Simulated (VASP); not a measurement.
Input of a VASP 6.6.1 run:

Contents of POSCAR:

```
HgTe
1.0
    0.0000000000      3.1488795465      3.1488795465
    3.1488795465      0.0000000000      3.1488795465
    3.1488795465      3.1488795465      0.0000000000
Hg Te
1 1
Direct
    0.0000000000      0.0000000000      0.0000000000
    0.7500000000      0.7500000000      0.7500000000
```

INCAR.step1

```
  PREC = Accurate
  ENCUT = 520
  EDIFF = 1E-5
  ISMEAR = -1
  SIGMA = 0.05
  LREAL = False
  LASPH = True
  NELM = 60
  ALGO = Normal
  ISIF = 2
  LWAVE = True
  LCHARG = False
  NBANDS = 16
  GGA = PE
```

INCAR.step2

```
  PREC = Accurate
  ENCUT = 520
  EDIFF = 1E-7
  ISMEAR = -1
  SIGMA = 0.05
  LREAL = False
  LASPH = True
  NELM = 60
  ALGO = Normal
  ISIF = 2
  LWAVE = False
  LCHARG = False
  GGA = PE
  LHFCALC = True
  AEXX = 0.25
  HFSCREEN = 0.3
  PRECFOCK = Normal
  NBANDS = 16
  ISTART = 1
```

Contents of KPOINTS:

```
regular mesh
0
Gamma
  4 4 4
```

Potentials or basis: VASP PAW PBE potentials, release 64 (Hg, Te).

Command:

```console
$ cat potpaw_PBE.64/Hg/POTCAR potpaw_PBE.64/Te/POTCAR > POTCAR
$ cp INCAR.step1 INCAR
$ mpirun -np 1 vasp_std > vasp.out
$ cp INCAR.step2 INCAR
$ mpirun -np 1 vasp_std > vasp.out
```

**Question.** Predict the band gap on the k mesh.

**Answer.** Zero (filled and empty bands touch).

**Question.** What does it give for the pressure?

**Answer.** 7.6 GPa.

Caveat: the k points lie up to 0.43 Å⁻¹ apart; the PAW data sets were made with another functional, which shifts forces and pressure a little; spin-orbit coupling is left out, which moves the levels of the heavy elements.

Cost: the VASP run behind this (2 atoms in its input) took 18 min on one MPI rank of Intel Xeon Platinum 8488C (Sapphire Rapids). The host was shared with other jobs.
